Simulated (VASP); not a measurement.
# C (C2/m) in VASP: notebook, part 2 of 2

VASP 6.6.1. The steps go on from the part before.

**3. Single point, r2SCAN (the distance across one plane changed)**

Contents of POSCAR:

```
C
1.0
   -2.1268362731      1.2279462884      0.0110113261
   -2.1268362731     -1.2279462884      0.0110113261
    0.0707773807      0.0000000000     12.1051653552
C
6
Direct
    0.1664713022      0.1664713022      0.7300917630
    0.4999620332      0.4999620332      0.1460330660
    0.8332166677      0.8332166677      0.4380624145
    0.1666259267      0.1666259267      0.1460254855
    0.4998805611      0.4998805611      0.4380548341
    0.8331351956      0.8331351956      0.7300841826
```

Contents of INCAR.step1:

```
SYSTEM = C
PREC     = Accurate       ! precision mode
ENCUT    = 520            ! plane-wave cutoff, eV
ISMEAR   = 0              ! smearing method
SIGMA    = 0.05           ! smearing width, eV
LREAL    = .FALSE.        ! projectors in reciprocal space
LASPH    = .TRUE.         ! aspherical terms in the spheres
NELM     = 80             ! most SCF steps
NBANDS   = 21             ! bands
GGA      = PE             ! functional
ALGO     = Normal         ! electronic algorithm
EDIFF    = 1E-4           ! SCF threshold, eV
LWAVE    = .TRUE.         ! write WAVECAR
LCHARG   = .FALSE.        ! write CHGCAR
```

Contents of INCAR.step2:

```
SYSTEM = C
PREC     = Accurate       ! precision mode
ENCUT    = 520            ! plane-wave cutoff, eV
EDIFF    = 1E-6           ! SCF threshold, eV
ISMEAR   = 0              ! smearing method
SIGMA    = 0.05           ! smearing width, eV
LREAL    = .FALSE.        ! projectors in reciprocal space
LASPH    = .TRUE.         ! aspherical terms in the spheres
NELM     = 80             ! most SCF steps
ALGO     = Normal         ! electronic algorithm
ISIF     = 2              ! what is computed and relaxed
LWAVE    = .FALSE.        ! write WAVECAR
LCHARG   = .FALSE.        ! write CHGCAR
METAGGA  = R2SCAN         ! meta-GGA
LMIXTAU  = .TRUE.       
NBANDS   = 21             ! bands
ISTART   = 1
```

Contents of KPOINTS:

```
regular mesh
0
G
  12 12 3
  0 0 0
```

Potentials or basis: VASP PAW PBE potentials, release 64 (C).

On the command line:

```sh
cat potpaw_PBE.64/C/POTCAR > POTCAR
cp INCAR.step1 INCAR
mpirun -np 1 vasp_std > vasp.out
cp INCAR.step2 INCAR
mpirun -np 1 vasp_std > vasp.out
```

OUTCAR:

```text
SYSTEM = C
   PREC = Accurate
   ENCUT = 520
   EDIFF = 1E-6
   ISMEAR = 0
   LREAL = .FALSE.
   LASPH = .TRUE.
   NELM = 80
   ISIF = 2
   METAGGA = R2SCAN
   ISTART = 1

 ion  position               nearest neighbor table
   1  0.166  0.166  0.730-   6 1.42   6 1.42   6 1.42
   2  0.500  0.500  0.146-   4 1.42   4 1.42   4 1.42
   3  0.833  0.833  0.438-   5 1.42   5 1.42   5 1.42
   4  0.167  0.167  0.146-   2 1.42   2 1.42   2 1.42
   5  0.500  0.500  0.438-   3 1.42   3 1.42   3 1.42
   6  0.833  0.833  0.730-   1 1.42   1 1.42   1 1.42

  LATTYP: Found a base centered monoclinic cell.
 ALAT       =     4.2537295550
 B/A-ratio  =     0.5773504274
 C/A-ratio  =     2.8458255538
 COS(beta)  =    -0.0006695273

  Lattice vectors:

 A1 = (  -2.1268362731,   1.2279462884,   0.0110113261)
 A2 = (  -2.1268362731,  -1.2279462884,   0.0110113261)
 A3 = (   0.0707773807,   0.0000000000,  12.1051653552)

Analysis of symmetry for initial positions (statically):
=====================================================================
 Subroutine PRICEL returns:
 Original cell was already a primitive cell.

 Routine SETGRP: Setting up the symmetry group for a
 base centered monoclinic supercell.

 Subroutine GETGRP returns: Found  4 space group operations
 (whereof  2 operations were pure point group operations)
 out of a pool of  4 trial point group operations.

The static configuration has the point symmetry C_1h.
 The point group associated with its full space group is C_2h.

Analysis of symmetry for dynamics (positions and initial velocities):
=====================================================================
 Subroutine PRICEL returns:
 Original cell was already a primitive cell.

 Routine SETGRP: Setting up the symmetry group for a
 base centered monoclinic supercell.

 Subroutine GETGRP returns: Found  4 space group operations
 (whereof  2 operations were pure point group operations)
 out of a pool of  4 trial point group operations.

The dynamic configuration has the point symmetry C_1h.
 The point group associated with its full space group is C_2h.

 Subroutine INISYM returns: Found  4 space group operations
 (whereof  2 operations are pure point group operations),
 and found     1 'primitive' translations

----------------------------------------------------------------------------------------

                                     Primitive cell

  volume of cell :      63.2306

  direct lattice vectors                    reciprocal lattice vectors
    -2.126836273  1.227946288  0.011011326    -0.235083853  0.407183934  0.001374506
    -2.126836273 -1.227946288  0.011011326    -0.235083853 -0.407183934  0.001374506
     0.070777381  0.000000000 12.105165355     0.000427683  0.000000000  0.082606862

  length of vectors
     2.455892072  2.455892072 12.105372267     0.470175566  0.470175566  0.082607970

  position of ions in fractional coordinates (direct lattice)
     0.166471302  0.166471302  0.730091763
     0.499962033  0.499962033  0.146033066
     0.833216668  0.833216668  0.438062415
     0.166625927  0.166625927  0.146025485
     0.499880561  0.499880561  0.438054834
     0.833135196  0.833135196  0.730084183

  ion indices of the primitive-cell ions
[... 35 lines left out ...]
            Coordinates               Weight
  0.000000  0.000000  0.000000      1.000000
  0.083333  0.000000 -0.000000      4.000000
  0.166667  0.000000 -0.000000      4.000000
  0.250000  0.000000 -0.000000      4.000000
  0.333333 -0.000000 -0.000000      4.000000
  0.416667  0.000000  0.000000      4.000000
[... 16 lines left out ...]
  0.500000  0.166667 -0.000000      4.000000
 -0.416667  0.166667  0.000000      4.000000
 [... further k-points ...]
   k-points           NKPTS =    121   k-points in BZ     NKDIM =    121   number of bands    NBANDS=     21
   number of dos      NEDOS =    301   number of ions     NIONS =      6
   total plane-waves  NPLWV =  29160
   dimension x,y,z NGX =    18 NGY =   18 NGZ =   90
   dimension x,y,z NGXF=    36 NGYF=   36 NGZF=  180
   ions per type =               6
   NGX,Y,Z   is equivalent  to a cutoff of  12.18, 12.18, 12.36 a.u.
   NGXF,Y,Z  is equivalent  to a cutoff of  24.37, 24.37, 24.72 a.u.
 SYSTEM =  C
   PREC   = accura    normal or accurate (medium, high low for compatibility)
   ISTART =      1    job   : 0-new  1-cont  2-samecut
   ICHARG =      0    charge: 1-file 2-atom 10-const
   ISPIN  =      1    spin polarized calculation?
   LNONCOLLINEAR =      F non collinear calculations
   LSORBIT =      F    spin-orbit coupling
   LASPH  =      T    aspherical Exc in radial PAW
   ENCUT  =  520.0 eV  38.22 Ry    6.18 a.u.   4.57  4.57 22.51*2*pi/ulx,y,z
   NELM   =     80;   NELMIN=  2; NELMDL=  0     # of ELM steps
   EDIFF  = 0.1E-05   stopping-criterion for ELM
   LREAL  =      F    real-space projection
   EDIFFG = 0.1E-04   stopping-criterion for IOM
   NSW    =      0    number of steps for IOM
   IBRION =     -1    ionic relax: 0-MD 1-quasi-New 2-CG
   NFREE  =      0    steps in history (QN), initial steepest desc. (CG)
   ISIF   =      2    stress and relaxation
   ISYM   =      2    0-nonsym 1-usesym 2-fastsym
   POTIM  = 0.5000    time-step for ionic-motion
   TEBEG  =    0.0;   TEEND  =   0.0 temperature during run
   PSTRESS=    0.0 pullay stress
   NELECT =      24.0000    total number of electrons
   NUPDOWN=      -1.0000    fix difference up-down
   EMIN   =  10.00;   EMAX   =-10.00  energy-range for DOS
   EFERMI =   0.00;   METHOD = LEGACY
   ISMEAR =     0;   SIGMA  =   0.05  broadening in eV -4-tet -1-fermi 0-gaus
   EFERMI_NEDOS =   21; number of points for ismear=-14 and -15
   IALGO  =     38    algorithm
   IMIX   =      4    mixing-type and parameters
     AMIX     =   0.40;   BMIX     =  1.00
     AMIX_MAG =   1.60;   BMIX_MAG =  1.00
  volume/ion in A,a.u.               =      10.54        71.12
  Fermi-wavevector in a.u.,A,eV,Ry     =   1.185321  2.239933 19.116008  1.404987
  Thomas-Fermi vector in A             =   2.321518
   LORBIT       =      0    0 simple, 1 ext, 2 COOP (PROOUT), +10 PAW based schemes
   METAGGA = R2SCAN    functional components
   LHFCALC =     F    Hartree Fock is set to
   AEXX    =    0.0000 exact exchange contribution
   IVDW    =     0    specifies the selected vdW correction
   LEPSILON=     F    determine dielectric tensor
   LRPA    =     F    only Hartree local field effects (RPA)
 non-spin polarized calculation
 Gauss-broadening in eV      SIGMA  =   0.05
  energy-cutoff  :      520.00
  volume of cell :       63.23
 maximum number of plane-waves:      1728
   NGX =  9   NGY =  9   NGZ = 45

 number of electron      23.9999994 magnetization

 Free energy of the ion-electron system (eV)
  ---------------------------------------------------
  ext. energy  EPLUGINS =         0.00000000
  ---------------------------------------------------
  free energy    TOTEN  =       -59.58776685 eV

  energy without entropy =      -59.58706772  energy(sigma->0) =      -59.58741728

 E-fermi :   3.1948     XC(G=0):  -9.7214

 val. band max:        3.1831744821   @ k =  -0.3333   0.3333   0.0000
 cond. band min:       3.2063744893   @ k =  -0.3333   0.3333   0.0000
 fundamental gap:      0.0232000072
 Fermi energy:         3.1948161433

 k-point     1 :       0.0000    0.0000    0.0000
  band No.  band energies     occupation
      1     -17.7254      2.00000
      2     -17.6592      2.00000
      3     -17.5872      2.00000
      4      -5.4446      2.00000
      5      -4.9828      2.00000
      6      -4.3583      2.00000
[... 565 lines left out ...]
     20      14.9157      0.00000
     21      15.2182      0.00000

 [... further k-points ...]

------------------------ aborting loop because EDIFF is reached ----------------------------------------

  FORCE on cell =-STRESS in cart. coord.  units (eV):
  Direction    XX          YY          ZZ          XY          YZ          ZX
  --------------------------------------------------------------------------------------
  -------------------------------------------------------------------------------------
  Total        0.3818297      0.3819837     -0.1382786      0.0000000      0.0000000     -0.0031843
  in kB        9.6750446      9.6789483     -3.5037919      0.0000000      0.0000000     -0.0806861
  external PRESSURE =       5.2834003 kB  Pullay stress =       0.0000000 kB

 VOLUME and BASIS-vectors are now :
 -----------------------------------------------------------------------------
  energy-cutoff  :      520.00
  volume of cell :       63.23
      direct lattice vectors                 reciprocal lattice vectors
    -2.126836273  1.227946288  0.011011326    -0.235083853  0.407183934  0.001374506
    -2.126836273 -1.227946288  0.011011326    -0.235083853 -0.407183934  0.001374506
     0.070777381  0.000000000 12.105165355     0.000427683  0.000000000  0.082606862

 POSITION                                       TOTAL-FORCE (eV/Angst)
 -----------------------------------------------------------------------------------
     -0.65644      0.00000      8.84155         0.000641      0.000000      0.004689
     -2.11634      0.00000      1.77876         0.000704      0.000000      0.005821
     -3.51323      0.00000      5.32117         0.000690      0.000000      0.011098
     -0.69844      0.00000      1.77133        -0.000641      0.000000     -0.004689
     -2.09532      0.00000      5.31373        -0.000690      0.000000     -0.011098
     -3.49221      0.00000      8.85614        -0.000704      0.000000     -0.005821
 -----------------------------------------------------------------------------------
    total drift:                               -0.000003      0.000000     -0.000004

  FREE ENERGIE OF THE ION-ELECTRON SYSTEM (eV)
  ---------------------------------------------------
  free  energy   TOTEN  =       -59.5877668514 eV

  energy  without entropy=      -59.5870677176  energy(sigma->0) =      -59.58741728
```

Wall time 8.2 min (1 thread of Intel Xeon Platinum 8259CL at 2.50GHz (Skylake/Cascade Lake), shared host); peak memory 0.24 GiB.

Results:

```
Free energy   : -59.5878 eV
Pressure      : 0.5 GPa
Largest force : 0.011 eV/Å
```

Forces on the atoms (eV/Å):
```
C    0.001  0.000  0.005
C    0.001  0.000  0.006
C    0.001  0.000  0.011
C   -0.001  0.000 -0.005
C   -0.001  0.000 -0.011
C   -0.001  0.000 -0.006
```

Caveat: the cell differs from its parent crystal (the distance across one plane changed); the PAW data sets were made with another functional, which shifts forces and pressure a little.

**4. Single point, r2SCAN (the distance across one plane changed)**

Contents of POSCAR:

```
C
1.0
   -2.1268362731      1.2279462884      0.0110113261
   -2.1268362731     -1.2279462884      0.0110113261
    0.0785432666      0.0000000000     13.6051452520
C
6
Direct
    0.1663179341      0.1663179341      0.6495987165
    0.4999313565      0.4999313565      0.1299328345
    0.8331246453      0.8331246453      0.3897657755
    0.1665952516      0.1665952516      0.1299260898
    0.4997885404      0.4997885404      0.3897590308
    0.8329818291      0.8329818291      0.6495919718
```

Contents of INCAR.step1:

```
PREC = Accurate
ENCUT = 520
ISMEAR = 0
SIGMA = 0.05
LREAL = False
LASPH = True
NELM = 60
NBANDS = 21
GGA = PE
ALGO = Normal
EDIFF = 1E-4
LWAVE = True
LCHARG = False
```

Contents of INCAR.step2:

```
PREC = Accurate
ENCUT = 520
EDIFF = 1E-6
ISMEAR = 0
SIGMA = 0.05
LREAL = False
LASPH = True
NELM = 60
ALGO = Normal
ISIF = 2
LWAVE = False
LCHARG = False
METAGGA = R2SCAN
LMIXTAU = True
NBANDS = 21
ISTART = 1
```

Contents of KPOINTS:

```
Automatic mesh
0
Gamma
  12 12 3
```

Potentials or basis: VASP PAW PBE potentials, release 64 (C).

On the command line:

```sh
cat potpaw_PBE.64/C/POTCAR > POTCAR
cp INCAR.step1 INCAR
mpirun -np 1 vasp_std > vasp.out
cp INCAR.step2 INCAR
mpirun -np 1 vasp_std > vasp.out
```

OUTCAR:

```text
PREC = Accurate
   ENCUT = 520
   EDIFF = 1E-6
   ISMEAR = 0
   LREAL = False
   LASPH = True
   NELM = 60
   ISIF = 2
   METAGGA = R2SCAN
   ISTART = 1

 ion  position               nearest neighbor table
   1  0.166  0.166  0.650-   6 1.42   6 1.42   6 1.42
   2  0.500  0.500  0.130-   4 1.42   4 1.42   4 1.42
   3  0.833  0.833  0.390-   5 1.42   5 1.42   5 1.42
   4  0.167  0.167  0.130-   2 1.42   2 1.42   2 1.42
   5  0.500  0.500  0.390-   3 1.42   3 1.42   3 1.42
   6  0.833  0.833  0.650-   1 1.42   1 1.42   1 1.42

  LATTYP: Found a base centered monoclinic cell.
 ALAT       =     4.2537295550
 B/A-ratio  =     0.5773504274
 C/A-ratio  =     3.1984572106
 COS(beta)  =    -0.0005957115

  Lattice vectors:

 A1 = (  -2.1268362731,   1.2279462884,   0.0110113261)
 A2 = (  -2.1268362731,  -1.2279462884,   0.0110113261)
 A3 = (   0.0785432666,   0.0000000000,  13.6051452520)

Analysis of symmetry for initial positions (statically):
=====================================================================
 Subroutine PRICEL returns:
 Original cell was already a primitive cell.

 Routine SETGRP: Setting up the symmetry group for a
[... 182 lines left out ...]
 fundamental gap:      0.0076379327
 Fermi energy:         2.3730587163

 k-point     1 :       0.0000    0.0000    0.0000
  band No.  band energies     occupation
      1     -18.5460      2.00000
      2     -18.4821      2.00000
      3     -18.4078      2.00000
      4      -6.2788      2.00000
      5      -5.7728      2.00000
      6      -5.1988      2.00000
[... 565 lines left out ...]
     20      14.2797      0.00000
     21      14.3713      0.00000

 [... further k-points ...]

------------------------ aborting loop because EDIFF is reached ----------------------------------------

  FORCE on cell =-STRESS in cart. coord.  units (eV):
  Direction    XX          YY          ZZ          XY          YZ          ZX
  --------------------------------------------------------------------------------------
  -------------------------------------------------------------------------------------
  Total        0.3738354      0.3739927     -0.1014341      0.0000000      0.0000000     -0.0029087
  in kB        8.4281348      8.4316811     -2.2868346      0.0000000      0.0000000     -0.0655776
  external PRESSURE =       4.8576604 kB  Pullay stress =       0.0000000 kB

 VOLUME and BASIS-vectors are now :
 -----------------------------------------------------------------------------
  energy-cutoff  :      520.00
  volume of cell :       71.07
      direct lattice vectors                 reciprocal lattice vectors
    -2.126836273  1.227946288  0.011011326    -0.235083942  0.407183934  0.001357153
    -2.126836273 -1.227946288  0.011011326    -0.235083942 -0.407183934  0.001357153
     0.078543267  0.000000000 13.605145252     0.000380530  0.000000000  0.073499407

 POSITION                                       TOTAL-FORCE (eV/Angst)
 -----------------------------------------------------------------------------------
     -0.65644      0.00000      8.84155         0.000637      0.000000      0.000780
     -2.11634      0.00000      1.77876         0.000706      0.000000      0.009222
     -3.51323      0.00000      5.32117         0.000691      0.000000      0.011355
     -0.69844      0.00000      1.77133        -0.000637      0.000000     -0.000780
     -2.09532      0.00000      5.31373        -0.000691      0.000000     -0.011355
     -3.49221      0.00000      8.85614        -0.000706      0.000000     -0.009222
 -----------------------------------------------------------------------------------
    total drift:                               -0.000003     -0.000000      0.000030

  FREE ENERGIE OF THE ION-ELECTRON SYSTEM (eV)
  ---------------------------------------------------
  free  energy   TOTEN  =       -59.5844645885 eV

  energy  without entropy=      -59.5836880968  energy(sigma->0) =      -59.58407634
```

OUTCAR.step1:

```text
PREC = Accurate
   ENCUT = 520
   ISMEAR = 0
   LREAL = False
   LASPH = True
[... 816 lines left out ...]
     -3.51323      0.00000      5.32117         0.000726      0.000000      0.016486
     -0.69844      0.00000      1.77133        -0.000802      0.000000     -0.034782
     -2.09532      0.00000      5.31373        -0.000726      0.000000     -0.016486
     -3.49221      0.00000      8.85614        -0.000541      0.000000      0.019856
 -----------------------------------------------------------------------------------
    total drift:                               -0.000003     -0.000000      0.000020

  FREE ENERGIE OF THE ION-ELECTRON SYSTEM (eV)
  ---------------------------------------------------
  free  energy   TOTEN  =       -55.3080725374 eV

  energy  without entropy=      -55.3072952101  energy(sigma->0) =      -55.30768387
```

OSZICAR.step1:

```text
N       E                     dE             d eps       ncg     rms          rms(c)
DAV:   1     0.939271886673E+02    0.93927E+02   -0.11916E+04  5082   0.102E+03
DAV:   2    -0.516957062682E+02   -0.14562E+03   -0.13990E+03  6685   0.227E+02
DAV:   3    -0.590025904919E+02   -0.73069E+01   -0.72658E+01  6354   0.505E+01
DAV:   4    -0.591158089136E+02   -0.11322E+00   -0.11312E+00  7223   0.728E+00
DAV:   5    -0.591181013937E+02   -0.22925E-02   -0.22921E-02  7230   0.924E-01    0.111E+01
DAV:   6    -0.562783938904E+02    0.28397E+01   -0.23388E+00  5956   0.806E+00    0.650E+00
DAV:   7    -0.553064428393E+02    0.97195E+00   -0.30230E+00  5948   0.917E+00    0.177E+00
DAV:   8    -0.553079018459E+02   -0.14590E-02   -0.11395E-01  6545   0.182E+00    0.288E-01
DAV:   9    -0.553071265552E+02    0.77529E-03   -0.39079E-03  6241   0.365E-01    0.137E-01
DAV:  10    -0.553076626802E+02   -0.53613E-03   -0.32051E-03  6301   0.266E-01    0.886E-02
DAV:  11    -0.553079271288E+02   -0.26445E-03   -0.39701E-04  5503   0.118E-01    0.352E-02
DAV:  12    -0.553080720209E+02   -0.14489E-03   -0.12876E-04  4942   0.785E-02    0.102E-02
DAV:  13    -0.553080725374E+02   -0.51646E-06   -0.18015E-05  4738   0.293E-02
   1 F= -.55308073E+02 E0= -.55307684E+02  d E =-.777327E-03
```

Run time: 12 min. Hardware: 1 thread of Intel Xeon Platinum 8259CL at 2.50GHz (Skylake/Cascade Lake), shared host; peak memory 0.26 GiB.

Results:

```
Free energy   : -59.5845 eV
Pressure      : 0.5 GPa
Largest force : 0.011 eV/Å
```

Forces on the atoms (eV/Å):
```
C    0.001  0.000  0.001
C    0.001  0.000  0.009
C    0.001  0.000  0.011
C   -0.001  0.000 -0.001
C   -0.001  0.000 -0.011
C   -0.001  0.000 -0.009
```

Caveat: the cell differs from its parent crystal (the distance across one plane changed); the PAW data sets were made with another functional, which shifts forces and pressure a little.

**5. Overview**

```csv
cell,pressure (GPa),largest force (eV/Å)
"a = 2.456, b = 2.456, c = 11.605 Å, angles 90.0, 90.0, 60.0°, 6 atoms",0.5,0.01
"a = 2.456, b = 2.456, c = 12.105 Å, angles 90.0, 90.0, 60.0°, 6 atoms",0.5,0.01
"a = 2.456, b = 2.456, c = 13.605 Å, angles 90.0, 90.0, 60.0°, 6 atoms",0.5,0.01
```

Alike in all rows: task single point; level r2SCAN; potentials or basis VASP PAW PBE potentials, release 64 (C); no spin polarisation; k mesh 12 × 12 × 3; cutoff (eV) 520; smearing gaussian 0.05 eV.

Caveats: the PAW data sets were made with another functional, which shifts forces and pressure a little.

Absolute energies hang on the potentials; compare differences alone.
